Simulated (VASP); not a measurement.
Write the native input for VASP 6.6.1 that does the following.

```yaml
Task: single point
Functional: PBE
Potentials_or_basis: VASP PAW PBE potentials, release 64 (Zr_sv, Ge_d, W_sv)
Cutoff: 520 eV
k_mesh: 6 × 6 × 4
Occupations: gaussian, width 0.1 eV
Spin: no spin polarisation
Dipole_correction: no
Further_INCAR_settings: ALGO = Fast; EDIFF = 1e-06; NBANDS = 41
```

The structure of Zr2Ge2W lies in POSCAR:

```
Zr2Ge2W
1.0
    3.9781488587      0.0000000030      0.0000000000
   -1.9890744319      3.4451779702      0.0000000000
    0.0000000000      0.0000000000      8.5916519998
Zr Ge W
2 2 1
Direct
    0.0000000000      0.0000000000      0.2889488923
    0.0000000000      0.0000000000      0.7110511077
    0.3333333333      0.6666666667      0.5000000000
    0.6666666667      0.3333333333      0.5000000000
    0.0000000000      0.0000000000      0.0000000000
```

The cell was generated, and may not be a known phase.

These files were run (other wordings do the same):

INCAR

```
PREC = Accurate
ENCUT = 520
EDIFF = 1E-6
ISMEAR = 0
SIGMA = 0.1
LREAL = False
LASPH = True
NELM = 100
ALGO = Fast
ISIF = 2
LWAVE = False
LCHARG = False
GGA = PE
NBANDS = 41
```

KPOINTS

```
Automatic mesh
0
Gamma
  6 6 4
```

Potentials or basis: VASP PAW PBE potentials, release 64 (Zr_sv, Ge_d, W_sv).

Run with:

```console
$ cat potpaw_PBE.64/Zr_sv/POTCAR potpaw_PBE.64/Ge_d/POTCAR potpaw_PBE.64/W_sv/POTCAR > POTCAR
$ mpirun -np 1 vasp_std > vasp.out
```

It gave:

* Pressure: 0.2 GPa
* Largest force: 0.042 eV/Å
* Band gap on the k mesh: zero (bands 33 and 34 overlap by 1.15 eV)

Caveat: spin-orbit coupling is left out, which moves the levels of the heavy elements.

Wall time 8 min on 1 thread of Intel Xeon 8259CL, on a shared host, peak memory 0.3 GiB.
